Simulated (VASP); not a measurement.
# Ba (I4/mmm) in VASP: further runs

Ba is run at these levels: PBEsol; tasks: single point.

All numbers are computed with VASP 6.6.1; they aren't measurements. Logs are shortened: lines on timing, memory, paths and dates and some standing lists are left out, and cuts for length are marked.

### 1 The cell of the first run

The structure is tetragonal, space group I4/mmm (No. 139). Conventional cell: a = 5.000 Å, b = 5.000 Å, c = 4.925 Å, α = 90.00°, β = 90.00°, γ = 90.00°. Within 5.7 Å of Ba (site symmetry 4/mmm) lie 14 Ba at 4.31 to 5.00 Å.

### 2 Single point, PBEsol (strain +0.000 along x and y, -0.015 along z)

INCAR reads:

```
PREC = Accurate
ENCUT = 500
EDIFF = 1E-6
ISMEAR = 0
SIGMA = 0.15
LREAL = False
LASPH = True
NELM = 120
ALGO = Normal
ISIF = 2
LWAVE = False
LCHARG = True
GGA = PS
LELF = True
LVHAR = True
NBANDS = 11
GGA_COMPAT = False
```

KPOINTS reads:

```
Automatic mesh
0
Gamma
  14 14 14
```

POSCAR reads:

```
Ba
1.0
   -2.5000000000      2.5000000000      2.4625000000
    2.5000000000     -2.5000000000      2.4625000000
    2.5000000000      2.5000000000     -2.4625000000
Ba
1
Direct
    0.0000000000      0.0000000000      0.0000000000
```

Potentials or basis: VASP PAW PBE potentials, release 64 (Ba_sv).

On the command line:

```
cat potpaw_PBE.64/Ba_sv/POTCAR > POTCAR
mpirun -np 1 vasp_std > vasp.out
```

OUTCAR:

```text
PREC = Accurate
   ENCUT = 500
   EDIFF = 1E-6
   ISMEAR = 0
   LREAL = False
   LASPH = True
   NELM = 120
   ISIF = 2
   GGA = PS

 ion  position               nearest neighbor table
   1  0.000  0.000  0.000-

  LATTYP: Found a body centered tetragonal cell.
 ALAT       =     5.0000000000
 C/A-ratio  =     0.9850000000

  Lattice vectors:

 A1 = (  -2.5000000000,   2.5000000000,   2.4625000000)
 A2 = (   2.5000000000,  -2.5000000000,   2.4625000000)
 A3 = (   2.5000000000,   2.5000000000,  -2.4625000000)

Analysis of symmetry for initial positions (statically):
=====================================================================
 Subroutine PRICEL returns:
 Original cell was already a primitive cell.

 Routine SETGRP: Setting up the symmetry group for a
 body centered tetragonal supercell.

 Subroutine GETGRP returns: Found 16 space group operations
 (whereof 16 operations were pure point group operations)
 out of a pool of 16 trial point group operations.

The static configuration has the point symmetry D_4h.

Analysis of symmetry for dynamics (positions and initial velocities):
=====================================================================
 Subroutine PRICEL returns:
 Original cell was already a primitive cell.

 Routine SETGRP: Setting up the symmetry group for a
 body centered tetragonal supercell.

 Subroutine GETGRP returns: Found 16 space group operations
 (whereof 16 operations were pure point group operations)
 out of a pool of 16 trial point group operations.

The dynamic configuration has the point symmetry D_4h.

 Subroutine INISYM returns: Found 16 space group operations
 (whereof 16 operations are pure point group operations),
 and found     1 'primitive' translations

----------------------------------------------------------------------------------------

                                     Primitive cell

  volume of cell :      61.5625

  direct lattice vectors                    reciprocal lattice vectors
    -2.500000000  2.500000000  2.462500000     0.000000000  0.200000000  0.203045685
     2.500000000 -2.500000000  2.462500000     0.200000000  0.000000000  0.203045685
     2.500000000  2.500000000 -2.462500000     0.200000000  0.200000000  0.000000000

  length of vectors
     4.308585180  4.308585180  4.308585180     0.285004474  0.285004474  0.282842712

  position of ions in fractional coordinates (direct lattice)
     0.000000000  0.000000000  0.000000000

  ion indices of the primitive-cell ions
   primitive index   ion index
                 1           1

----------------------------------------------------------------------------------------

 KPOINTS: Automatic mesh

Automatic generation of k-mesh.
 Grid dimensions read from file:
 generate k-points for:   14   14   14

 Generating k-lattice:

  Cartesian coordinates                     Fractional coordinates (reciprocal lattice)
     0.000000000  0.014285714  0.014503263     0.071428571  0.000000000  0.000000000
     0.014285714  0.000000000  0.014503263     0.000000000  0.071428571  0.000000000
     0.014285714  0.014285714  0.000000000     0.000000000  0.000000000  0.071428571

  Length of vectors
     0.020357462  0.020357462  0.020203051

  Shift w.r.t. Gamma in fractional coordinates (k-lattice)
     0.000000000  0.000000000  0.000000000

 Subroutine IBZKPT returns following result:
 ===========================================

 Found    244 irreducible k-points:

 Following reciprocal coordinates:
            Coordinates               Weight
  0.000000  0.000000  0.000000      1.000000
  0.071429 -0.000000  0.000000      8.000000
  0.142857 -0.000000  0.000000      8.000000
  0.214286 -0.000000  0.000000      8.000000
  0.285714 -0.000000  0.000000      8.000000
  0.357143  0.000000  0.000000      8.000000
[... 16 lines left out ...]
  0.214286  0.142857  0.000000     16.000000
  0.285714  0.142857  0.000000     16.000000
 [... further k-points ...]
   k-points           NKPTS =    244   k-points in BZ     NKDIM =    244   number of bands    NBANDS=     11
   number of dos      NEDOS =    301   number of ions     NIONS =      1
   total plane-waves  NPLWV =  32768
   dimension x,y,z NGX =    32 NGY =   32 NGZ =   32
   dimension x,y,z NGXF=    64 NGYF=   64 NGZF=   64
   ions per type =               1
   NGX,Y,Z   is equivalent  to a cutoff of  12.35, 12.35, 12.35 a.u.
   NGXF,Y,Z  is equivalent  to a cutoff of  24.69, 24.69, 24.69 a.u.
 SYSTEM =  unknown system
   PREC   = accura    normal or accurate (medium, high low for compatibility)
   ISTART =      0    job   : 0-new  1-cont  2-samecut
   ICHARG =      2    charge: 1-file 2-atom 10-const
   ISPIN  =      1    spin polarized calculation?
   LNONCOLLINEAR =      F non collinear calculations
   LSORBIT =      F    spin-orbit coupling
   LASPH  =      T    aspherical Exc in radial PAW
   ENCUT  =  500.0 eV  36.75 Ry    6.06 a.u.   7.86  7.86  7.86*2*pi/ulx,y,z
   NELM   =    120;   NELMIN=  2; NELMDL= -5     # of ELM steps
   EDIFF  = 0.1E-05   stopping-criterion for ELM
   LREAL  =      F    real-space projection
   EDIFFG = 0.1E-04   stopping-criterion for IOM
   NSW    =      0    number of steps for IOM
   IBRION =     -1    ionic relax: 0-MD 1-quasi-New 2-CG
   NFREE  =      0    steps in history (QN), initial steepest desc. (CG)
   ISIF   =      2    stress and relaxation
   ISYM   =      2    0-nonsym 1-usesym 2-fastsym
   POTIM  = 0.5000    time-step for ionic-motion
   TEBEG  =    0.0;   TEEND  =   0.0 temperature during run
   PSTRESS=    0.0 pullay stress
   NELECT =      10.0000    total number of electrons
   NUPDOWN=      -1.0000    fix difference up-down
   EMIN   =  10.00;   EMAX   =-10.00  energy-range for DOS
   EFERMI =   0.00;   METHOD = LEGACY
   ISMEAR =     0;   SIGMA  =   0.15  broadening in eV -4-tet -1-fermi 0-gaus
   EFERMI_NEDOS =   21; number of points for ismear=-14 and -15
   IALGO  =     38    algorithm
   IMIX   =      4    mixing-type and parameters
     AMIX     =   0.40;   BMIX     =  1.00
     AMIX_MAG =   1.60;   BMIX_MAG =  1.00
  volume/ion in A,a.u.               =      61.56       415.44
  Fermi-wavevector in a.u.,A,eV,Ry     =   0.893243  1.687984 10.855848  0.797882
  Thomas-Fermi vector in A             =   2.015295
   LORBIT       =      0    0 simple, 1 ext, 2 COOP (PROOUT), +10 PAW based schemes
   GGA     = PS    functional components
   LHFCALC =     F    Hartree Fock is set to
   AEXX    =    0.0000 exact exchange contribution
   IVDW    =     0    specifies the selected vdW correction
   LEPSILON=     F    determine dielectric tensor
   LRPA    =     F    only Hartree local field effects (RPA)
 non-spin polarized calculation
 Gauss-broadening in eV      SIGMA  =   0.15
  energy-cutoff  :      500.00
  volume of cell :       61.56
 maximum number of plane-waves:      1581
   NGX = 15   NGY = 15   NGZ = 15

 number of electron      10.0000000 magnetization

 number of electron       9.9999998 magnetization

 Free energy of the ion-electron system (eV)
  ---------------------------------------------------
  ext. energy  EPLUGINS =         0.00000000
  ---------------------------------------------------
  free energy    TOTEN  =        -2.15150620 eV

  energy without entropy =       -2.13800046  energy(sigma->0) =       -2.14475333

 E-fermi :   1.6054     XC(G=0):  -7.5817

 val. band max:        1.6036273205   @ k =   0.3571   0.2857   0.0000
 cond. band min:       1.6112049339   @ k =  -0.2857   0.4286   0.2857
 fundamental gap:      0.0075776133
 Fermi energy:         1.6054163226

 k-point     1 :       0.0000    0.0000    0.0000
  band No.  band energies     occupation
      1     -27.2071      2.00000
      2     -12.1245      2.00000
      3     -12.1245      2.00000
      4     -12.1239      2.00000
      5      -1.1688      2.00000
      6       3.3869      0.00000
      7       3.4812      0.00000
      8       3.4812      0.00000
      9       4.8455      0.00000
     10       4.9841      0.00000
     11       8.5781      0.00000

 k-point     2 :       0.0714   -0.0000    0.0000
  band No.  band energies     occupation
      1     -27.2047      2.00000
      2     -12.1511      2.00000
      3     -12.1328      2.00000
      4     -12.1245      2.00000
      5      -1.0692      2.00000
      6       3.3405      0.00000
      7       3.4384      0.00000
      8       3.5449      0.00000
      9       4.7758      0.00000
     10       4.9052      0.00000
     11       8.7413      0.00000

 k-point     3 :       0.1429   -0.0000    0.0000
  band No.  band energies     occupation
      1     -27.1980      2.00000
      2     -12.2251      2.00000
      3     -12.1559      2.00000
      4     -12.1253      2.00000
      5      -0.7851      2.00000
      6       3.1364      0.00000
      7       3.2578      0.00000
      8       3.8360      0.00000
      9       4.6129      0.00000
     10       4.8806      0.00000
     11       9.0230      0.00000

 k-point     4 :       0.2143   -0.0000    0.0000
  band No.  band energies     occupation
      1     -27.1882      2.00000
      2     -12.3289      2.00000
      3     -12.1890      2.00000
      4     -12.1265      2.00000
      5      -0.3641      2.00000
      6       2.8737      0.00000
      7       2.9441      0.00000
      8       4.3208      0.00000
      9       4.6283      0.00000
     10       4.9155      0.00000
     11       9.1399      0.00000
[... 239 lines left out ...]
 k-point    22 :       0.1429    0.1429    0.0000
  band No.  band energies     occupation
      1     -27.1831      2.00000
      2     -12.3736      2.00000
      3     -12.1936      2.00000
      4     -12.1503      2.00000
      5      -0.1157      2.00000
      6       2.7388      0.00000
      7       2.7954      0.00000
      8       4.4095      0.00000
      9       4.6383      0.00000
     10       5.1992      0.00000
     11       9.5381      0.00000

 k-point    23 :       0.2143    0.1429    0.0000
  band No.  band energies     occupation
      1     -27.1733      2.00000
      2     -12.4587      2.00000
      3     -12.2352      2.00000
      4     -12.1574      2.00000
      5       0.3493      2.00000
      6       2.4608      0.00000
      7       2.6198      0.00000
      8       4.4804      0.00000
      9       5.2827      0.00000
     10       5.3787      0.00000
     11       8.8083      0.00000

 k-point    24 :       0.2857    0.1429    0.0000
  band No.  band energies     occupation
      1     -27.1645      2.00000
      2     -12.5305      2.00000
      3     -12.2780      2.00000
      4     -12.1607      2.00000
      5       0.7446      2.00000
      6       2.3129      0.00000
      7       2.5265      0.00000
      8       4.6420      0.00000
      9       5.4721      0.00000
     10       6.0215      0.00000
     11       8.2463      0.00000

 [... further k-points ...]

------------------------ aborting loop because EDIFF is reached ----------------------------------------

  FORCE on cell =-STRESS in cart. coord.  units (eV):
  Direction    XX          YY          ZZ          XY          YZ          ZX
  --------------------------------------------------------------------------------------
  -------------------------------------------------------------------------------------
  Total       -0.1712872     -0.1712872     -0.1428447      0.0000000     -0.0000000      0.0000000
  in kB       -4.4577854     -4.4577854     -3.7175643      0.0000000     -0.0000000      0.0000000
  external PRESSURE =      -4.2110450 kB  Pullay stress =       0.0000000 kB

 VOLUME and BASIS-vectors are now :
 -----------------------------------------------------------------------------
  energy-cutoff  :      500.00
  volume of cell :       61.56
      direct lattice vectors                 reciprocal lattice vectors
    -2.500000000  2.500000000  2.462500000     0.000000000  0.200000000  0.203045685
     2.500000000 -2.500000000  2.462500000     0.200000000  0.000000000  0.203045685
     2.500000000  2.500000000 -2.462500000     0.200000000  0.200000000  0.000000000

 POSITION                                       TOTAL-FORCE (eV/Angst)
 -----------------------------------------------------------------------------------
      0.00000      0.00000      0.00000        -0.000000     -0.000000      0.000000
 -----------------------------------------------------------------------------------
    total drift:                                0.000000      0.000000      0.000000

  FREE ENERGIE OF THE ION-ELECTRON SYSTEM (eV)
  ---------------------------------------------------
  free  energy   TOTEN  =        -2.1515061979 eV

  energy  without entropy=       -2.1380004571  energy(sigma->0) =       -2.14475333
```

It took 54 s on 1 thread of Intel Xeon 8481C, shared host; peak memory 0.29 GiB.

Results:

```
Free energy            : -2.1515 eV
Pressure               : -0.4 GPa
Band gap on the k mesh : zero (bands 5 and 6 overlap by 1.01 eV)
```

Levels at points of the mesh, in eV from the Fermi level:
```
           k point  band 3  band 4  band 5  band 6  band 7  band 8
(0.00, 0.00, 0.00)  -13.73  -13.73   -2.77    1.78    1.88    1.88
(0.50, 0.00, 0.00)  -13.89  -13.74   -0.91    0.65    1.35    3.31
(0.50, 0.50, 0.00)  -13.89  -13.73   -0.92    0.74    1.30    3.19
(0.50, 0.50, 0.50)  -14.08  -14.07   -0.58   -0.55    4.40    4.40
```

Caveat: the cell differs from its parent crystal (strain +0.000 along x and y, -0.015 along z); the PAW data sets were made with another functional, which shifts forces and pressure a little; spin-orbit coupling is left out, which moves the levels of the heavy elements.

(Part 1 of 2 ends here.)
